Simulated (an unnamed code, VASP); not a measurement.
**SrAlO: VASP beside the unnamed code**

```
Sr Al O
1.0
     3.22249    0.00000    0.00000
     0.00000    7.46919    0.00000
     0.00000    0.00000    9.82754
Sr Al O
4 4 4
Direct
  0.50000 0.73575 0.30269
  0.00000 0.21837 0.20289
  0.00000 0.78163 0.70289
  0.50000 0.26425 0.80269
  0.50000 0.07301 0.49464
  0.00000 0.42253 0.50555
  0.00000 0.57747 0.00555
  0.50000 0.92699 0.99464
  0.00000 0.98374 0.39885
  0.50000 0.29624 0.40607
  0.50000 0.70376 0.90607
  0.00000 0.01626 0.89885
```

Change from the starting cell: the structure that the rattled cell fell into.

Alike in both runs: functional PBE; k mesh 6 × 4 × 2; occupations gaussian, width 0.1 eV; no spin polarisation.

The unnamed code relaxed the structure, and its values are those at the end. VASP's run is a single point on that final structure, the one shown.

```csv
,VASP,unnamed code
version,VASP 6.6.1,unnamed code
potentials or method,"VASP PAW PBE potentials, release 64 (Sr_sv, Al, O)","scalar-relativistic, plane waves, PAW"
plane-wave cutoff (eV),600,420
valence electrons in the cell,76,76
```

|  | VASP | unnamed code | unnamed code less VASP |
| --- | --- | --- | --- |
| gap on the k mesh at the Fermi level (eV) | none | none | - |
| pressure (GPa) | 0.0 | -0.1 | -0.07 |
| rms of the force components (eV/Å) | 0.021 | 0.014 | -0.0067 |

A gap of «none» marks a metal or a gap that the smearing closes.

Run times:

|  | VASP | unnamed code |
| --- | --- | --- |
| wall time | not given | 65 s |
| run on | 1 core | 1 thread |
| processor | virtual AMD Turin | Intel Xeon at 2.7 GHz |
| launch command | `mpirun -np 1 vasp_std > vasp.out` | `dft run input.yaml --threads 1 --pin off --max-ram 2560MiB --backend cpu --events-out ev --progress --plain --runs-dir out` |

Each run was timed once on a shared host, so it is rough. The unnamed code's time covers its whole relaxation, of 2 steps. The unnamed code was a development build. These times show the scale of the cost.
